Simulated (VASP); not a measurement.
NiO:

```
Ni O
1.0
     0.00000    2.09131    2.09131
     2.09131    0.00000    2.09131
     4.18262    4.18262    0.00000
Ni O
2 2
Direct
  0.00000 0.00000 0.00000
  0.00000 0.00000 0.50000
  0.50000 0.50000 0.25000
  0.50000 0.50000 0.75000
```

Base run:

```yaml
Program: VASP 6.6.1
Functional: LDA
Potentials_or_basis: VASP PAW LDA potentials, release 64 (Ni_sv_GW, O)
Cutoff: 700 eV
k_mesh: 8 × 8 × 8
Occupations: gaussian, width 0.05 eV
Spin: collinear spin, ferromagnetic start
Starting_moments: "[1.64, 1.64, 0.29, 0.29] μB"
Hubbard_terms: Ni d U = 4.0 eV
```

Its results: band gap on the k mesh 0.79 eV; pressure -9.9 GPa; net moment 4.00 μB per cell; site moments Ni +1.70; O +0.26 μB.

Task: The run is repeated on the same cell with these changes: spin from collinear spin, ferromagnetic start to collinear spin, antiferromagnetic start; moments at the start from [1.64, 1.64, 0.29, 0.29] to [1.69, -1.69, 0.0, 0.0]. What comes out?

Result: Band gap on the k mesh 2.38 eV; pressure -13.9 GPa; net moment 0.00 μB per cell; site moments Ni +1.59, -1.59; O +0.00 μB.

Caveats: the cell stands under tension.

A k mesh can miss the band edges.

Time and hardware: of two timed runs behind this (LDA+U single point; inputs of 4 atoms), the shorter took 5 min of wall time and the longer 8.4 min, on one MPI rank of Intel Xeon 6975P-C (Granite Rapids) or Intel Xeon Platinum 8375C (Ice Lake). Launch command: `mpirun -np 1 vasp_std > vasp.out`. The hosts were shared, so the times are rough.
